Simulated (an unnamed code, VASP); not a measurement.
**RbSr: VASP beside the unnamed code**

```
Rb Sr
1.0
     4.37119    0.00000    0.00000
    -2.18559    3.78556    0.00000
     0.00000    0.00000    8.62009
Rb Sr
1 1
Direct
  0.00000 0.00000 0.00000
  0.00000 0.00000 0.50000
```

Alike in both runs: functional PBE; k mesh 12 × 12 × 8; occupations gaussian, width 0.1 eV; no spin polarisation.

The unnamed code relaxed the structure, and its values are those at the end. VASP's run is a single point on that final structure, the one shown.

|  | VASP | unnamed code |
| --- | --- | --- |
| version | VASP 6.6.1 | unnamed code |
| potentials or method | VASP PAW PBE potentials, release 64 (Rb_sv, Sr_sv) | scalar-relativistic, plane waves, PAW |
| plane-wave cutoff (eV) | 520 | 420 |
| valence electrons in the cell | 19 | 19 |

|  | VASP | unnamed code | unnamed code less VASP |
| --- | --- | --- | --- |
| gap on the k mesh at the Fermi level (eV) | none | none | - |
| pressure (GPa) | 0.0 | 0.0 | 0.00 |

A gap of «none» marks a metal or a gap that the smearing closes. The functional is the same, so the differences come from potentials, cutoffs and numerics.

Cost of the runs:

|  | VASP | unnamed code |
| --- | --- | --- |
| wall time | not given | 46 s |
| run on | 1 core | 1 thread |
| processor | Intel Xeon 6975P-C (Granite Rapids) | Arm Neoverse V1 |
| launch command | `mpirun -np 1 vasp_std > vasp.out` | `dft run input.yaml --threads 1 --pin off --max-ram 2560MiB --backend cpu --events-out ev --progress --plain --runs-dir out` |

Each run was timed once on a host shared with other jobs, which can slow it. The unnamed code's time covers its whole relaxation, of 4 steps. The unnamed code was a development build.
